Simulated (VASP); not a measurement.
A run of VASP 6.6.1:

Contents of INCAR:

```
PREC = Accurate
ENCUT = 520
EDIFF = 1E-8
ISMEAR = -1
SIGMA = 0.15
LREAL = False
LASPH = True
NELM = 100
ALGO = Normal
ISIF = 2
LWAVE = False
LCHARG = False
GGA = PE
IBRION = 8
NSW = 1
```

Contents of KPOINTS:

```
regular mesh
0
Gamma
  10 10 10
```

POSCAR

```
SrCd
1.0
    4.0770115831      0.0000000000      0.0000000000
    0.0000000000      4.0770115831      0.0000000000
    0.0000000000      0.0000000000      4.0770115831
Sr Cd
1 1
Direct
    0.5000000000      0.5000000000      0.5000000000
    0.0000000000      0.0000000000      0.0000000000
```

Potentials or basis: VASP PAW PBE potentials, release 64 (Sr_sv, Cd).

The run is started by

```bash
$ cat potpaw_PBE.64/Sr_sv/POTCAR potpaw_PBE.64/Cd/POTCAR > POTCAR
$ mpirun -np 1 vasp_std > vasp.out
```

Hardware: 1 thread of Intel(R) Xeon(R) Platinum 8488C (Sapphire Rapids), on a shared host.

Q: How long does it take, and how much memory?

A: Wall time 12 min on 1 thread of Intel(R) Xeon(R) Platinum 8488C (Sapphire Rapids) (shared host), peak memory 0.41 GiB. Counts: scf iterations 59, k points 56.
